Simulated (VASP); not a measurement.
# AlSi16H7Cl3 in VASP: further runs

The runs below take AlSi16H7Cl3 through single point, with LDA.

Everything below comes from runs of VASP 6.6.1. Logs are shortened: lines on timing, memory, paths and dates and some standing lists are left out, and cuts for length are marked.

## Step 1: The cell of the first run

The cell holds a slab with vacuum, 27 atoms: a = 7.679 Å, b = 7.679 Å, c = 17.869 Å, α = 90.00°, β = 90.00°, γ = 60.00°.

## Step 2: Single point, LDA, collinear spin

File INCAR:

```
PREC     = Accurate       # precision mode
ENCUT    = 400            # plane-wave cutoff, eV
EDIFF    = 1E-6           # SCF threshold, eV
ISMEAR   = 0              # smearing method
SIGMA    = 0.05           # smearing width, eV
LREAL    = False          # projectors in reciprocal space
LASPH    = True           # aspherical terms in the spheres
NELM     = 200            # most SCF steps
ALGO     = Normal         # electronic algorithm
ISIF     = 2              # what is computed and relaxed
LWAVE    = False          # write WAVECAR
LCHARG   = False          # write CHGCAR
ISPIN    = 2              # spin polarisation
MAGMOM   = 0 0 0 0 0 0 0 0 0 0 0 0 0 0 0 0 0 0 0 0.22 0 0 0 0 0 0 0 # initial moments
LORBIT   = 11             # projections on sites
NBANDS   = 70             # bands
GGA_COMPAT= False        
NELMDL   = -8
```

File KPOINTS:

```
Automatic mesh
0
Gamma
  2 2 1
```

File POSCAR:

```
AlSi16H7Cl3
1.0
    7.6791800000      0.0000000000      0.0000000000
    3.8395900000      6.6503650000      0.0000000000
    0.0000000000      0.0000000000     17.8687650000
H Si Al Cl
7 16 1 3
Direct
    0.1666666792      0.1666666416      0.0559635767
    0.6666666792      0.1666666416      0.0559635767
    0.1666667168      0.6666665664      0.0559635767
    0.6666667168      0.6666665664      0.0559635767
    0.4906432331     -0.0263355470      0.4350179769
    0.0243051350      0.5068141373      0.4388248992
    0.4714877547      0.5434274660      0.4320497248
    0.1666666792      0.1666666416      0.1399089417
    0.6666666792      0.1666666416      0.1399089417
    0.1666667168      0.6666665664      0.1399089417
    0.6666667168      0.6666665664      0.1399089417
   -0.1681150322      0.3340339966      0.1851344511
    0.3346077362      0.3324182958      0.1807473544
   -0.1666145489      0.8340471538      0.1809667316
    0.3336258535      0.8337437118      0.1755149838
   -0.1720587108      0.3402026806      0.3200406407
    0.3344463668      0.3306962851      0.3109498614
   -0.1645020939      0.8293768838      0.3115822498
    0.3351675468      0.8404525165      0.3031609068
    0.0095244670     -0.0037569366      0.3422654000
    0.5017945590     -0.0031312567      0.3524518902
    0.0076747009      0.5009726534      0.3555113630
    0.4833655391      0.5180329200      0.3470201214
    0.7428608944      0.3053191817      0.4633647597
    1.0521354563     -0.0074105707      0.4633882644
    0.7762364562      0.5076530386      0.5326799026
    0.5640425434      0.2028202963      0.5149560700
```

Potentials or basis: VASP PAW LDA potentials, release 64 (H, Si, Al, Cl).

On the command line:

```sh
$ cat potpaw_LDA.64/H/POTCAR potpaw_LDA.64/Si/POTCAR potpaw_LDA.64/Al/POTCAR potpaw_LDA.64/Cl/POTCAR > POTCAR
$ mpirun -np 1 vasp_std > vasp.out
```

OUTCAR:

```text
PREC = Accurate
   ENCUT = 400
   EDIFF = 1E-6
   ISMEAR = 0
   LREAL = False
   LASPH = True
   NELM = 200
   ISIF = 2
   ISPIN = 2
   LORBIT = 11
   NELMDL = -8

 ion  position               nearest neighbor table
   1  0.167  0.167  0.056-   8 1.50
   2  0.667  0.167  0.056-   9 1.50
   3  0.167  0.667  0.056-  10 1.50
   4  0.667  0.667  0.056-  11 1.50
   5  0.491  0.974  0.435-  21 1.49
   6  0.024  0.507  0.439-  22 1.50
   7  0.471  0.543  0.432-  23 1.53  24 2.05
   8  0.167  0.167  0.140-   1 1.50  15 2.30  13 2.34  12 2.37
   9  0.667  0.167  0.140-   2 1.50  13 2.33  14 2.33  12 2.35
  10  0.167  0.667  0.140-   3 1.50  15 2.31  14 2.33  13 2.34
  11  0.667  0.667  0.140-   4 1.50  15 2.30  14 2.34  12 2.36
  12  0.832  0.334  0.185-   9 2.35  11 2.36   8 2.37  16 2.41
  13  0.335  0.332  0.181-   9 2.33  17 2.33   8 2.34  10 2.34
  14  0.833  0.834  0.181-   9 2.33  18 2.33  10 2.33  11 2.34
  15  0.334  0.834  0.176-  19 2.28   8 2.30  11 2.30  10 2.31
  16  0.828  0.340  0.320-  20 2.32  23 2.34  22 2.35  12 2.41  24 2.69
  17  0.334  0.331  0.311-  22 2.32  13 2.33  23 2.33  21 2.34
  18  0.835  0.829  0.312-  22 2.32  20 2.33  14 2.33  21 2.34
  19  0.335  0.840  0.303-  20 2.28  15 2.28  23 2.29  21 2.32
  20  0.010  0.996  0.342-  25 2.19  19 2.28  16 2.32  18 2.33  24 3.11
  21  0.502  0.997  0.352-   5 1.49  19 2.32  18 2.34  17 2.34
  22  0.008  0.501  0.356-   6 1.50  17 2.32  18 2.32  16 2.35
  23  0.483  0.518  0.347-   7 1.53  19 2.29  17 2.33  16 2.34  24 2.78
  24  0.743  0.305  0.463-   7 2.05  26 2.10  27 2.11  25 2.39  16 2.69  23 2.78  20 3.11
  25  0.052  0.993  0.463-  20 2.19  24 2.39
  26  0.776  0.508  0.533-  24 2.10
  27  0.564  0.203  0.515-  24 2.11

  LATTYP: Found a hexagonal cell.
 ALAT       =     7.6791800344
 C/A-ratio  =     2.3269105451

  Lattice vectors:

 A1 = (  -3.8395900000,  -6.6503650000,   0.0000000000)
 A2 = (   7.6791800000,   0.0000000000,   0.0000000000)
 A3 = (   0.0000000000,   0.0000000000,  17.8687650000)

Analysis of symmetry for initial positions (statically):
=====================================================================
 Subroutine PRICEL returns:
 Original cell was already a primitive cell.

 Routine SETGRP: Setting up the symmetry group for a
 hexagonal supercell.

 Subroutine GETGRP returns: Found  1 space group operations
 (whereof  1 operations were pure point group operations)
 out of a pool of 24 trial point group operations.

The static configuration has the point symmetry C_1 .

Analysis of symmetry for dynamics (positions and initial velocities):
=====================================================================
 Subroutine PRICEL returns:
 Original cell was already a primitive cell.

 Routine SETGRP: Setting up the symmetry group for a
 hexagonal supercell.

 Subroutine GETGRP returns: Found  1 space group operations
 (whereof  1 operations were pure point group operations)
 out of a pool of 24 trial point group operations.

The dynamic configuration has the point symmetry C_1 .

Analysis of structural, dynamic, and magnetic symmetry:
=====================================================================
 Subroutine PRICEL returns:
 Original cell was already a primitive cell.

 Routine SETGRP: Setting up the symmetry group for a
 hexagonal supercell.

 Subroutine GETGRP returns: Found  1 space group operations
 (whereof  1 operations were pure point group operations)
 out of a pool of 24 trial point group operations.

The overall configuration has the point symmetry C_1 .

 Subroutine INISYM returns: Found  1 space group operations
 (whereof  1 operations are pure point group operations),
 and found     1 'primitive' translations

----------------------------------------------------------------------------------------

                                     Primitive cell

  volume of cell :     912.5462

  direct lattice vectors                    reciprocal lattice vectors
     7.679180000  0.000000000  0.000000000     0.130222237 -0.075183843  0.000000000
     3.839590000  6.650365000  0.000000000     0.000000000  0.150367687  0.000000000
     0.000000000  0.000000000 17.868765000     0.000000000  0.000000000  0.055963577

  length of vectors
     7.679180000  7.679180034 17.868765000     0.150367687  0.150367687  0.055963577

[... 98 lines left out ...]
   NGXF,Y,Z  is equivalent  to a cutoff of  21.65, 21.65, 22.33 a.u.
 SYSTEM =  unknown system
   PREC   = accura    normal or accurate (medium, high low for compatibility)
   ISTART =      0    job   : 0-new  1-cont  2-samecut
   ICHARG =      2    charge: 1-file 2-atom 10-const
   ISPIN  =      2    spin polarized calculation?
   LNONCOLLINEAR =      F non collinear calculations
   LSORBIT =      F    spin-orbit coupling
   LASPH  =      T    aspherical Exc in radial PAW
   ENCUT  =  400.0 eV  29.40 Ry    5.42 a.u.  12.52 12.52 29.14*2*pi/ulx,y,z
   NELM   =    200;   NELMIN=  2; NELMDL= -8     # of ELM steps
   EDIFF  = 0.1E-05   stopping-criterion for ELM
   LREAL  =      F    real-space projection
   EDIFFG = 0.1E-04   stopping-criterion for IOM
   NSW    =      0    number of steps for IOM
   IBRION =     -1    ionic relax: 0-MD 1-quasi-New 2-CG
   NFREE  =      0    steps in history (QN), initial steepest desc. (CG)
   ISIF   =      2    stress and relaxation
   ISYM   =      2    0-nonsym 1-usesym 2-fastsym
   POTIM  = 0.5000    time-step for ionic-motion
   TEBEG  =    0.0;   TEEND  =   0.0 temperature during run
   PSTRESS=    0.0 pullay stress
   NELECT =      95.0000    total number of electrons
   NUPDOWN=      -1.0000    fix difference up-down
   EMIN   =  10.00;   EMAX   =-10.00  energy-range for DOS
   EFERMI =   0.00;   METHOD = LEGACY
   ISMEAR =     0;   SIGMA  =   0.05  broadening in eV -4-tet -1-fermi 0-gaus
   EFERMI_NEDOS =   21; number of points for ismear=-14 and -15
   IALGO  =     38    algorithm
   IMIX   =      4    mixing-type and parameters
     AMIX     =   0.40;   BMIX     =  1.00
     AMIX_MAG =   1.60;   BMIX_MAG =  1.00
  volume/ion in A,a.u.               =      33.80       228.08
  Fermi-wavevector in a.u.,A,eV,Ry     =   0.770131  1.455336  8.069632  0.593101
  Thomas-Fermi vector in A             =   1.871268
   LORBIT       =     11    0 simple, 1 ext, 2 COOP (PROOUT), +10 PAW based schemes
   GGA     = CA    functional components
   LHFCALC =     F    Hartree Fock is set to
   AEXX    =    0.0000 exact exchange contribution
   IVDW    =     0    specifies the selected vdW correction
   LEPSILON=     F    determine dielectric tensor
   LRPA    =     F    only Hartree local field effects (RPA)
 spin polarized calculation
 Gauss-broadening in eV      SIGMA  =   0.05
  energy-cutoff  :      400.00
  volume of cell :      912.55
 maximum number of plane-waves:     16643
   NGX = 25   NGY = 25   NGZ = 59

 number of electron      95.0000011 magnetization       0.0005479

 number of electron      95.0000011 magnetization      -0.0000406

 Free energy of the ion-electron system (eV)
  ---------------------------------------------------
  ext. energy  EPLUGINS =         0.00000000
  ---------------------------------------------------
  free energy    TOTEN  =      -132.22762510 eV

  energy without entropy =     -132.22737316  energy(sigma->0) =     -132.22749913

 E-fermi :   0.2696     XC(G=0):  -5.2977

 val. band max:        0.1692953580   @ k =   0.5000   0.5000   0.0000
 cond. band min:       0.3699204079   @ k =   0.0000   0.0000   0.0000
 fundamental gap:      0.2006250499
 Fermi energy:         0.2696077770

 spin component 1

 k-point     1 :       0.0000    0.0000    0.0000
  band No.  band energies     occupation
      1     -17.2755      1.00000
      2     -15.6764      1.00000
      3     -15.3558      1.00000
      4     -12.1184      1.00000
      5     -10.9743      1.00000
      6      -9.9887      1.00000
[... 237 lines left out ...]
     58       2.9944      0.00000
     59       3.1360      0.00000
 Fermi energy:         0.2696077770

 spin component 2

 k-point     1 :       0.0000    0.0000    0.0000
  band No.  band energies     occupation
      1     -17.2755      1.00000
      2     -15.6764      1.00000
      3     -15.3558      1.00000
      4     -12.1184      1.00000
      5     -10.9743      1.00000
      6      -9.9887      1.00000
[... 237 lines left out ...]
     58       2.9944      0.00000
     59       3.1360      0.00000
 [bands above 59 left out]

------------------------ aborting loop because EDIFF is reached ----------------------------------------

  FORCE on cell =-STRESS in cart. coord.  units (eV):
  Direction    XX          YY          ZZ          XY          YZ          ZX
  --------------------------------------------------------------------------------------
  -------------------------------------------------------------------------------------
  Total        2.0039040      4.5425382      0.2391132     -2.0022426      0.0159632      0.0104441
  in kB        3.5182981      7.9754337      0.4198163     -3.5153812      0.0280270      0.0183369
  external PRESSURE =       3.9711827 kB  Pullay stress =       0.0000000 kB

 VOLUME and BASIS-vectors are now :
 -----------------------------------------------------------------------------
  energy-cutoff  :      400.00
  volume of cell :      912.55
      direct lattice vectors                 reciprocal lattice vectors
     7.679180000  0.000000000  0.000000000     0.130222237 -0.075183843  0.000000000
     3.839590000  6.650365000  0.000000000     0.000000000  0.150367687  0.000000000
     0.000000000  0.000000000 17.868765000     0.000000000  0.000000000  0.055963577

 POSITION                                       TOTAL-FORCE (eV/Angst)
 -----------------------------------------------------------------------------------
      1.91979      1.10839      1.00000        -0.092712      0.133639     -0.086617
      5.75938      1.10839      1.00000         0.067960      0.015795     -0.067226
      3.83959      4.43358      1.00000        -0.070228     -0.045218     -0.103090
      7.67918      4.43358      1.00000         0.084558     -0.104722     -0.090668
      7.50621      6.47522      7.77323        -0.001978      0.001456      0.016178
      2.13260      3.37050      7.84126         0.002819     -0.000558      0.013605
[... 19 lines left out ...]
      7.91004      3.37608      9.51833         0.003867      0.001739      0.003581
      5.11013      1.34883      9.20163        -0.002968      0.001565      0.002615
 -----------------------------------------------------------------------------------
    total drift:                                0.000494      0.000344     -0.000381

  FREE ENERGIE OF THE ION-ELECTRON SYSTEM (eV)
  ---------------------------------------------------
  free  energy   TOTEN  =      -132.2276250972 eV

  energy  without entropy=     -132.2273731650  energy(sigma->0) =     -132.22749913

 total charge

# of ion       s       p       d       tot
------------------------------------------
    1        0.540   0.014   0.000   0.553
    2        0.540   0.014   0.000   0.554
    3        0.542   0.014   0.000   0.556
    4        0.540   0.014   0.000   0.554
    5        0.537   0.015   0.000   0.552
    6        0.534   0.016   0.000   0.550
[... 19 lines left out ...]
   26        1.598   3.531   0.000   5.130
   27        1.599   3.534   0.000   5.133
--------------------------------------------------
tot         20.978  26.697   0.000  47.674

 magnetization (x)

# of ion       s       p       d       tot
------------------------------------------
    1        0.000  -0.000   0.000   0.000
    2        0.000  -0.000   0.000   0.000
    3        0.000  -0.000   0.000   0.000
    4        0.000  -0.000   0.000   0.000
    5        0.000   0.000   0.000   0.000
    6        0.000   0.000   0.000   0.000
[... 19 lines left out ...]
   26        0.000   0.000   0.000   0.000
   27        0.000   0.000   0.000   0.000
--------------------------------------------------
tot          0.000   0.000   0.000   0.000
```

Wall time 27 min (1 thread of Intel Xeon Platinum 8259CL at 2.50GHz (Skylake/Cascade Lake), shared host); peak memory 0.69 GiB.

What came out:

```yaml
Free_energy: -132.2276 eV
Largest_force: 0.217 eV/Å
Net_moment: 0.00 μB per cell
Valence_electrons_inside_the_program's_atomic_spheres: H 0.55, 0.56 (each value once); Si 1.74, 1.73, 1.70, 1.76, 1.71, 1.77, 1.68 (each value once); Al 0.75; Cl 5.10, 5.13 (each value once)
```

Forces in eV/Å, atoms in the order of the input:
```
H   -0.093  0.134 -0.087
H    0.068  0.016 -0.067
H   -0.070 -0.045 -0.103
H    0.085 -0.105 -0.091
H   -0.002  0.001  0.016
H    0.003 -0.001  0.014
H   -0.003  0.003  0.016
Si  -0.081  0.149  0.136
Si   0.100  0.049  0.183
Si  -0.116 -0.099 -0.059
Si   0.101 -0.101  0.043
Si   0.001  0.000  0.005
Si   0.001  0.000  0.003
Si   0.000  0.000  0.002
Si   0.002  0.000  0.005
Si   0.004  0.001 -0.005
Si   0.000  0.001 -0.003
Si   0.000 -0.001 -0.001
Si   0.001 -0.002 -0.002
Si   0.001  0.004  0.021
Si   0.003 -0.001 -0.009
Si  -0.003 -0.001 -0.008
Si   0.002 -0.003 -0.007
Al  -0.010  0.003  0.001
Cl   0.005 -0.007 -0.011
Cl   0.004  0.002  0.004
Cl  -0.003  0.002  0.003
```

Levels at points of the mesh, in eV from the Fermi level:
Spin up:
```
           k point  band 45  band 46  band 47  band 48  band 49  band 50
(0.00, 0.00, 0.00)    -1.73    -1.12    -1.07    -0.52     0.10     0.19
(0.50, 0.00, 0.00)    -2.44    -1.85    -1.81     0.34     0.64     0.90
(0.50, 0.50, 0.00)    -2.35    -1.92    -1.79    -0.10     0.75     0.98
(0.00, 0.50, 0.00)    -2.40    -1.87    -1.81     0.44     0.62     0.74
```
Spin down:
```tsv
k point	band 43	band 44	band 45	band 46	band 47	band 48	band 49	band 50	band 51	band 52
(0.00, 0.00, 0.00)	-2.35	-1.78	-1.73	-1.12	-1.07	-0.52	0.10	0.19	0.54	0.86
(0.50, 0.00, 0.00)	-2.67	-2.54	-2.44	-1.85	-1.81	0.34	0.64	0.90	1.28	1.59
(0.50, 0.50, 0.00)	-2.65	-2.55	-2.35	-1.92	-1.79	-0.10	0.75	0.98	1.53	1.64
(0.00, 0.50, 0.00)	-2.66	-2.60	-2.40	-1.87	-1.81	0.44	0.62	0.74	1.42	1.53
```

Caveat: the k points lie up to 0.47 Å⁻¹ apart; there is no dipole correction, which matters where the two faces differ.

## Step 3: Single point, LDA, collinear spin

File INCAR:

```
ALGO = Normal ; EDIFF = 1E-6
ENCUT = 400 ; GGA = CA
GGA_COMPAT = F ; ISIF = 2
ISMEAR = 0 ; ISPIN = 2
LASPH = T ; LCHARG = F
LORBIT = 11 ; LREAL = F
LWAVE = F ; MAGMOM = 0 0 0 0 0 0 0 0 0 0 0 0 0 0 0 0 0 0 0 0.22 0 0 0 0 0 0 0
NBANDS = 70 ; NELM = 200
NELMDL = -8 ; PREC = Accurate
SIGMA = 0.05
```

File KPOINTS:

```
k-points
0
Gamma
  2 2 1
```

File POSCAR:

```
AlSi16H7Cl3
1.0
    7.6791800000      0.0000000000      0.0000000000
    3.8395900000      6.6503650000      0.0000000000
    0.0000000000      0.0000000000     17.8687650000
H Si Al Cl
7 16 1 3
Direct
    0.1666666792      0.1666666416      0.0559635767
    0.6666666792      0.1666666416      0.0559635767
    0.1666666416      0.6666667168      0.0559635767
    0.6666666416      0.6666667168      0.0559635767
    0.4995449282      0.0000545835      0.4390024716
    0.0161070011      0.4944211333      0.4375788142
    0.4777580188      0.5244648978      0.4228987286
    0.1666666792      0.1666666416      0.1399089417
    0.6666666792      0.1666666416      0.1399089417
    0.1666666416      0.6666667168      0.1399089417
    0.6666666416      0.6666667168      0.1399089417
   -0.1662746808      0.3334364354      0.1785303013
    0.3345332286      0.3327850426      0.1787591924
   -0.1659224064      0.8339760299      0.1798945254
    0.3314930551      0.8344438238      0.1803483901
   -0.1564939996      0.3396385010      0.3075763210
    0.3345928783      0.3242479172      0.3082241554
   -0.1685391159      0.8285575303      0.3100388303
    0.3323126460      0.8417079363      0.3107105611
   -0.0066126062      0.0059192240      0.3320303334
    0.5023541858     -0.0012134672      0.3548161275
    0.0100812960      0.4990691488      0.3536713365
    0.5035521756      0.4970596351      0.3358143106
    0.6346251812      0.3600355770      0.4930710097
    0.8928439858      0.0635261373      0.4682333670
    0.7228718295      0.5572558799      0.5361892106
    0.4057995914      0.3252992881      0.5422133539
```

Potentials or basis: VASP PAW LDA potentials, release 64 (H, Si, Al, Cl).

On the command line:

```sh
$ cat potpaw_LDA.64/H/POTCAR potpaw_LDA.64/Si/POTCAR potpaw_LDA.64/Al/POTCAR potpaw_LDA.64/Cl/POTCAR > POTCAR
$ mpirun -np 1 vasp_std > vasp.out
```

Wall time 36 min (1 thread of Intel Xeon 8259CL, shared host); peak memory 0.7 GiB.

The run converged. Its results:

```
Free energy                                           : -132.1023 eV
Largest force                                         : 0.240 eV/Å
Net moment                                            : 0.00 μB per cell
Valence electrons inside the program's atomic spheres : H 0.56, 0.55, 0.59 (each value once); Si 1.74, 1.73, 1.72, 1.75, 1.67 (each value once); Al 0.75; Cl 5.11, 5.13, 5.12
```

Forces in eV/Å, atoms in the order of the input:
```
H   -0.006 -0.028 -0.108
H    0.039 -0.013 -0.090
H    0.021  0.014 -0.083
H   -0.042  0.041 -0.142
H    0.014  0.001 -0.031
H   -0.034 -0.006  0.010
H    0.066 -0.111  0.120
Si  -0.007 -0.044  0.019
Si   0.041  0.001  0.073
Si   0.036 -0.012  0.149
Si  -0.039  0.043  0.036
Si   0.025  0.069 -0.052
Si  -0.047  0.011  0.007
Si  -0.064 -0.060 -0.020
Si   0.018  0.015 -0.043
Si  -0.044  0.135  0.032
Si   0.063 -0.033 -0.010
Si  -0.141 -0.049 -0.005
Si   0.033 -0.117  0.116
Si   0.015  0.017  0.030
Si  -0.010  0.007  0.009
Si   0.017  0.024  0.033
Si   0.001  0.092 -0.067
Al  -0.130  0.163  0.119
Cl   0.086 -0.039 -0.027
Cl  -0.124 -0.116 -0.010
Cl   0.213 -0.004 -0.066
```

Levels at points of the mesh, in eV from the Fermi level:
Spin up:
| k point | band 43 | band 44 | band 45 | band 46 | band 47 | band 48 | band 49 | band 50 | band 51 | band 52 |
| --- | --- | --- | --- | --- | --- | --- | --- | --- | --- | --- |
| (0.00, 0.00, 0.00) | -2.39 | -1.93 | -1.91 | -1.17 | -1.16 | -0.31 | -0.08 | 0.12 | 0.26 | 0.64 |
| (0.50, 0.00, 0.00) | -2.81 | -2.66 | -2.59 | -1.90 | -1.88 | 0.08 | 0.47 | 0.92 | 1.26 | 1.48 |
| (0.50, 0.50, 0.00) | -2.78 | -2.77 | -2.55 | -1.93 | -1.88 | 0.16 | 0.54 | 0.73 | 1.28 | 1.53 |
| (0.00, 0.50, 0.00) | -2.76 | -2.74 | -2.61 | -1.91 | -1.87 | 0.14 | 0.46 | 0.85 | 1.39 | 1.46 |
Spin down:
```csv
k point,band 44,band 45,band 46,band 47,band 48,band 49,band 50,band 51
"(0.00, 0.00, 0.00)",-1.93,-1.91,-1.17,-1.16,-0.31,-0.08,0.12,0.26
"(0.50, 0.00, 0.00)",-2.66,-2.59,-1.90,-1.88,0.08,0.47,0.92,1.26
"(0.50, 0.50, 0.00)",-2.77,-2.55,-1.93,-1.88,0.16,0.54,0.73,1.28
"(0.00, 0.50, 0.00)",-2.74,-2.61,-1.91,-1.87,0.14,0.46,0.85,1.39
```

Caveat: the k points lie up to 0.47 Å⁻¹ apart; there is no dipole correction, which matters where the two faces differ.

(Part 1 of 2 ends here.)
